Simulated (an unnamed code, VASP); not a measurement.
**One calculation of YN, two programs**

Contents of POSCAR:

```
YN
1.0
    0.0000000000      2.4480447800      2.4480447800
    2.4480447800      0.0000000000      2.4480447800
    2.4480447800      2.4480447800      0.0000000000
Y N
1 1
Direct
    0.0000000000      0.0000000000      0.0000000000
    0.5000000000      0.5000000000      0.5000000000
```

Contents of INCAR.step1:

```
SYSTEM = YN
ALGO     = Normal         ! electronic algorithm
EDIFF    = 1E-5           ! SCF threshold, eV
ENCUT    = 520            ! plane-wave cutoff, eV
GGA      = PE             ! functional
GGA_COMPAT= .FALSE.      
ISIF     = 2              ! what is computed and relaxed
ISMEAR   = -1             ! smearing method
KPAR     = 4            
LASPH    = .TRUE.         ! aspherical terms in the spheres
LCHARG   = .FALSE.        ! write CHGCAR
LREAL    = .FALSE.        ! projectors in reciprocal space
LWAVE    = .TRUE.         ! write WAVECAR
NBANDS   = 15             ! bands
NELM     = 120            ! most SCF steps
PREC     = Accurate       ! precision mode
SIGMA    = 0.1            ! smearing width, eV
```

INCAR.step2

```
SYSTEM = YN
ALGO     = Normal         ! electronic algorithm
EDIFF    = 1E-6           ! SCF threshold, eV
ENCUT    = 520            ! plane-wave cutoff, eV
GGA      = PE             ! functional
GGA_COMPAT= .FALSE.      
HFSCREEN = 0.2079         ! screening, 1/A
ISIF     = 2              ! what is computed and relaxed
ISMEAR   = -1             ! smearing method
ISTART   = 1            
KPAR     = 4            
LASPH    = .TRUE.         ! aspherical terms in the spheres
LCHARG   = .FALSE.        ! write CHGCAR
LHFCALC  = .TRUE.         ! exact exchange
LREAL    = .FALSE.        ! projectors in reciprocal space
LWAVE    = .FALSE.        ! write WAVECAR
NBANDS   = 15             ! bands
NELM     = 120            ! most SCF steps
PREC     = Accurate       ! precision mode
PRECFOCK = Normal       
SIGMA    = 0.1            ! smearing width, eV
```

Contents of KPOINTS:

```
k-points
0
G
  8 8 8
  0 0 0
```

Input for the unnamed code:

```yaml
crystal:
  lattice:
    - [0.0, 2.44804478, 2.44804478]
    - [2.44804478, 0.0, 2.44804478]
    - [2.44804478, 2.44804478, 0.0]
  atoms:
    - { symbol: "Y", position: [0.0, 0.0, 0.0] }
    - { symbol: "N", position: [0.5, 0.5, 0.5] }
  symmetry: { tolerance: 0.0003 }
hamiltonian:
  xc: hse06
  pseudopotentials: { kind: paw, paw: { folder: soft_1 } }
basis:
  ecutwfc: 420
magnetization:
  spin_polarized: false
scf:
  occupations: { method: fermi_dirac, width: 0.1 }
kpoints:
  mp_grid: { grid: [8, 8, 8], shift: [0, 0, 0] }
  band_path:
    path:
      - [0.0, 0.0, 0.0]
      - [0.5, 0.0, 0.5]
      - [0.625, 0.25, 0.625]
      - [0.375, 0.375, 0.75]
      - [0.0, 0.0, 0.0]
      - [0.5, 0.5, 0.5]
      - [0.5, 0.25, 0.75]
      - [0.5, 0.0, 0.5]
    npoints: 1
output:
  forces: true
  stress: true
  eigenvalues: true
  bader: true
  populations: true
  elf: true
  write_potential: true
  write_density: true
  volumetric_format: npy
  dos:
    e_range: [-12, 8]
    de: 0.05
    projected: { site_lists: { "N": ["N"], "Y": ["Y"] } }
```

Alike in both runs: task single point; functional HSE06; k mesh 8 × 8 × 8; occupations fermi-dirac, width 0.1 eV; no spin polarisation.

|  | VASP | unnamed code |
| --- | --- | --- |
| version | VASP 6.6.1 | unnamed code |
| potentials or method | VASP PAW PBE potentials, release 64 (Y_sv, N) | PAW plane waves |
| plane-wave cutoff (eV) | 520 | 420 |
| valence electrons in the cell | 16 | 16 |

VASP gave:

- pressure (GPa): -1.8

Which values does the unnamed code return?

Pressure (GPa): -1.5.

The functional is the same, so the differences come from potentials, cutoffs and numerics. The unnamed code's warnings: stress exchange threshold loose, stress scf threshold loose.

Cost of the runs:

|  | unnamed code | VASP |
| --- | --- | --- |
| wall time | 30 s | not given |
| run on | 2 threads | 4 cores (one MPI rank each) |
| processor | AMD EPYC 9R45 (Zen 5) | AMD EPYC 7R13 (Zen 3) |
| launch command | `dft run input.yaml --threads 2 --pin off --max-ram 5632MiB --backend cpu --events-out ev --progress --plain --runs-dir out` | `mpirun -np 4 vasp_std > vasp.out` |

Each run was timed once on a shared host, so it is rough. A run may also have computed things that aren't shown. The unnamed code was a development build.
